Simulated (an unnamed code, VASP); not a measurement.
## Two plane-wave programs on BeCd2Te3

```
CELL_PARAMETERS angstrom
10.10268 0.00000 0.00000
-5.05134 8.74918 0.00000
0.00000 0.00000 2.99764
ATOMIC_POSITIONS crystal
Be 0.00000 0.00000 0.00000
Cd 0.33333 0.66667 0.50000
Cd 0.66667 0.33333 0.50000
Te 0.50000 0.00000 0.50000
Te 0.00000 0.50000 0.50000
Te 0.50000 0.50000 0.50000
```

Alike in both runs: functional PBE; k mesh 6 × 6 × 14; occupations gaussian, width 0.1 eV; no spin polarisation.

The unnamed code relaxed the structure, and its values are those at the end. VASP's run is a single point on that final structure, the one shown.

```csv
,VASP,unnamed code
version,VASP 6.6.1,unnamed code
potentials or method,"VASP PAW PBE potentials, release 64 (Be, Cd, Te)","scalar-relativistic, plane waves, PAW"
plane-wave cutoff (eV),600,420
valence electrons in the cell,44,90
```

|  | VASP | unnamed code | unnamed code less VASP |
| --- | --- | --- | --- |
| gap on the k mesh at the Fermi level (eV) | none | none | - |
| pressure (GPa) | 0.0 | 0.0 | -0.02 |

A gap of «none» marks a metal or a gap that the smearing closes. VASP's potentials hold 44 valence electrons a cell and the unnamed code's 90, so a difference there can come from the potentials and not from the codes.

Neither program's run includes spin-orbit coupling.

How long it took:

- unnamed code: 14 min of wall time on 1 thread of an Intel Xeon at 2.5 GHz (Skylake/Cascade Lake), started by `dft run input.yaml --threads 1 --pin off --max-ram 2560MiB --backend cpu --events-out ev --progress --plain --runs-dir out`.

Each time is that of a single run on a host shared with other jobs, which can slow it. The unnamed code's time covers its whole relaxation, of 8 steps. The unnamed code was a development build. These times show the scale of the cost.
